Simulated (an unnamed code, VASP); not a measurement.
## ZnSe in VASP and in the unnamed code

```
Zn Se
1.0
    -2.86592   -2.86592    0.00000
     2.86592   -2.86592    0.00000
     0.00000    0.00000   11.71368
Zn Se
4 4
Direct
  0.50000 0.50000 0.18350
  0.00000 0.00000 0.42816
  0.50000 0.50000 0.67283
  0.00000 0.00000 0.91749
  0.50000 0.00000 0.30583
  0.00000 0.50000 0.55049
  0.50000 0.00000 0.79516
  0.00000 0.50000 0.06117
```

Alike in both runs: task single point; functional PBE; k mesh 7 × 7 × 3; occupations gaussian, width 0.05 eV; no spin polarisation.

|  | VASP | unnamed code |
| --- | --- | --- |
| version | VASP 6.6.1 | unnamed code |
| potentials or method | VASP PAW PBE potentials, release 64 (Zn, Se) | scalar-relativistic, plane waves, PAW |
| plane-wave cutoff (eV) | 500 | 420 |
| valence electrons in the cell | 72 | 112 |

|  | VASP | unnamed code | unnamed code less VASP |
| --- | --- | --- | --- |
| gap on the k mesh at the Fermi level (eV) | 0.95 | 0.95 | 0.000 |
| least direct gap on the mesh (eV) | 0.95 | 0.95 | 0.000 |
| pressure (GPa) | -0.8 | -1.0 | -0.18 |
| traceless stress, the component that is largest in VASP (GPa) | -0.66 | -0.66 | -0.006 |
| rms of the force components (eV/Å) | 0.244 | 0.241 | -0.0029 |

Atom by atom the forces differ by 0.003 eV/Å (rms over components). The functional is the same, so the differences come from potentials, cutoffs and numerics. VASP's potentials hold 72 valence electrons a cell and the unnamed code's 112, so a difference there can come from the potentials and not from the codes.

Run times:

- unnamed code: 11 s of wall time on 2 threads of an Intel Xeon 6975P-C (Granite Rapids), started by `dft run input.yaml --threads 2 --pin off --max-ram 5120MiB --backend cpu --events-out ev --progress --plain --runs-dir out`.

Each time is that of a single run on a host shared with other jobs, which can slow it. A run may also have computed things that aren't shown. The unnamed code was a development build.
